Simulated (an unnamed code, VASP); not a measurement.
## PbSe: VASP beside the unnamed code

INCAR

```
SYSTEM = PbSe
ALGO = Normal
EDIFF = 1E-6
ENCUT = 500
GGA = PE
GGA_COMPAT = .FALSE.
ISIF = 2
ISMEAR = 0
LASPH = .TRUE.
LCHARG = .FALSE.
LREAL = .FALSE.
LWAVE = .FALSE.
NBANDS = 17
NELM = 120
PREC = Accurate
SIGMA = 0.01
```

Contents of KPOINTS:

```
k-points
0
G
  6 6 6
  0 0 0
```

The input POSCAR:

```
PbSe
1.0
    0.0000000000      3.0445879561      3.0445879561
    3.0445879561      0.0000000000      3.0445879561
    3.0445879561      3.0445879561      0.0000000000
Pb Se
1 1
Direct
    0.0000000000      0.0000000000      0.0000000000
    0.5000000000      0.5000000000      0.5000000000
```

Input for the unnamed code:

```yaml
crystal:
  lattice:
    - [0.0, 3.0445879561, 3.0445879561]
    - [3.0445879561, 0.0, 3.0445879561]
    - [3.0445879561, 3.0445879561, 0.0]
  atoms:
    - { symbol: Pb, position: [0.0, 0.0, 0.0] }
    - { symbol: Se, position: [0.5, 0.5, 0.5] }
kpoints:
  mp_grid: { grid: [6, 6, 6] }
hamiltonian:
  xc: pbe
scf:
  occupations: { method: fixed }
  n_extra_bands: 4
output:
  forces: true
  stress: true
  eigenvalues: true
```

Alike in both runs: task single point; functional PBE; k mesh 6 × 6 × 6; no spin polarisation.

|  | VASP | unnamed code |
| --- | --- | --- |
| version | VASP 6.6.1 | unnamed code |
| potentials or method | VASP PAW PBE potentials, release 64 (Pb_d, Se) | plane waves, PAW |
| plane-wave cutoff (eV) | 500 | 420 |
| occupations | gaussian, width 0.01 eV | fixed |
| valence electrons in the cell | 20 | 30 |

```csv
,VASP,unnamed code,unnamed code less VASP
gap on the k mesh at the Fermi level (eV),0.24,0.23,-0.005
pressure (GPa),3.3,3.3,+0.02
```

VASP's potentials hold 20 valence electrons a cell and the unnamed code's 30, so a difference there can come from the potentials and not from the codes.

Neither program's run includes spin-orbit coupling.

How long it took:

|  | VASP | unnamed code |
| --- | --- | --- |
| wall time | not given | 1.5 s |
| run on | 1 core | 2 threads |
| processor | Intel Xeon 8259CL | Intel Xeon at 2.5 GHz (Skylake/Cascade Lake) |
| launch command | `mpirun -np 1 vasp_std > vasp.out` | `dft run input.yaml --threads 2 --pin off --max-ram 3686MiB --backend cpu --events-out ev --progress --plain --runs-dir out` |

Each time is that of a single run on a host shared with other jobs, which can slow it. A run may also have computed things that aren't shown. The unnamed code was a development build. These times show the scale of the cost.
